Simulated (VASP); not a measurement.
The system is BaZrO3.

```
Ba Zr O
1.0
    -2.97251    2.97251    4.20647
     2.97251   -2.97251    4.20647
     2.97251    2.97251   -4.20647
Ba Zr O
2 2 6
Direct
  0.75000 0.25000 0.50000
  0.25000 0.75000 0.50000
  0.00000 0.00000 0.00000
  0.50000 0.50000 0.00000
  0.75000 0.75000 0.00000
  0.25000 0.25000 0.00000
  0.24227 0.74227 0.98453
  0.75773 0.25773 0.01547
  0.74227 0.75773 0.50000
  0.25773 0.24227 0.50000
```

Base run:

```yaml
Program: VASP 6.6.1
Functional: PBE0
Potentials_or_basis: VASP PAW PBE potentials, release 64 (Ba_sv, Zr_sv, O)
Cutoff: 520 eV
k_mesh: 4 × 4 × 4
Occupations: gaussian, width 0.01 eV
Spin: no spin polarisation
```

Its results: band gap on the k mesh 5.42 eV; pressure -0.6 GPa; largest force 0.013 eV/Å.

Task: The run is repeated on the same cell with these changes: functional from PBE0 to r2SCAN; k mesh from 4 × 4 × 4 to 6 × 6 × 6. What comes out?

Result: Band gap on the k mesh 3.69 eV; pressure 1.0 GPa; largest force 0.010 eV/Å.

Several settings changed at once.

Caveats: the PAW data sets were made with another functional, which shifts forces and pressure a little; spin-orbit coupling is left out, which moves the levels of the heavy elements.

A k mesh can miss the band edges.

Wall times with 10 atoms in the input: r2SCAN single point, 29 min on one MPI rank of Intel Xeon Platinum 8259CL (Skylake/Cascade Lake); PBE0 single point, 2.2 h on 4 MPI ranks of Intel Xeon 6975P-C (Granite Rapids). Launch command of the longer: `mpirun -np 4 vasp_std > vasp.out`. The times give a sense of scale, and aren't a controlled comparison. The hosts were shared with other jobs.
